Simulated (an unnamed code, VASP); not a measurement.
# One calculation of ZnSe, two programs

INCAR

```
PREC = Accurate ; ENCUT = 600
EDIFF = 1E-7 ; ISMEAR = 0
SIGMA = 0.01 ; LREAL = F
LASPH = T ; NELM = 100
ALGO = Normal ; ISIF = 3
LWAVE = F ; LCHARG = F
GGA = PS ; IBRION = 2
NSW = 80 ; EDIFFG = -0.01
```

Contents of KPOINTS:

```
regular mesh
0
Gamma
  6 6 4
```

POSCAR

```
ZnSe
1.0
    4.1077000000      0.0000000000      0.0000000000
    0.0000000000      4.1077000000      0.0000000000
    0.0000000000      0.0000000000      6.0703500000
Zn Se
2 2
Direct
    0.0000000000      0.0000000000      0.0000000000
    0.5000000000      0.5000000000      0.0000000000
    0.0000000000      0.5000000000      0.2462800000
    0.5000000000      0.0000000000      0.7537200000
```

Input for the unnamed code:

```yaml
crystal:
  lattice:
    - [4.1077, 0.0, 0.0]
    - [0.0, 4.1077, 0.0]
    - [0.0, 0.0, 6.07035]
  atoms:
    - { symbol: Zn, position: [0.0, 0.0, 0.0] }
    - { symbol: Zn, position: [0.5, 0.5, 0.0] }
    - { symbol: Se, position: [0.0, 0.5, 0.24628] }
    - { symbol: Se, position: [0.5, 0.0, 0.75372] }
basis:
  ecutwfc: 517.016338673772
kpoints:
  mp_grid:
    grid: [6, 6, 4]
hamiltonian:
  xc: pbesol
  dispersion: none
scf:
  occupations:
    method: fixed
relax:
  cell: {}
```

Alike in both runs: task relaxation of cell and atoms; functional PBEsol; k mesh 6 × 6 × 4; no spin polarisation.

|  | VASP | unnamed code |
| --- | --- | --- |
| version | VASP 6.6.1 | unnamed code |
| potentials or method | VASP PAW PBE potentials, release 64 (Zn, Se), cutoff 600 eV | plane waves, PAW |
| occupations | gaussian, width 0.01 eV | fixed |
| valence electrons in the cell | 36 | 56 |

VASP gave:

```
relaxed volume (Å³/atom)                                                      : 22.39
relaxed length of the cell vector where the two differ most in proportion (Å) : 5.503
```

Q: What did the unnamed code give for the same quantities?

A: Relaxed volume (Å³/atom): 22.39; relaxed length of the cell vector where the two differ most in proportion (Å): 5.520.

VASP's potentials were made for PBE, not for PBEsol. VASP's potentials hold 36 valence electrons a cell and the unnamed code's 56, so a difference there can come from the potentials and not from the codes.
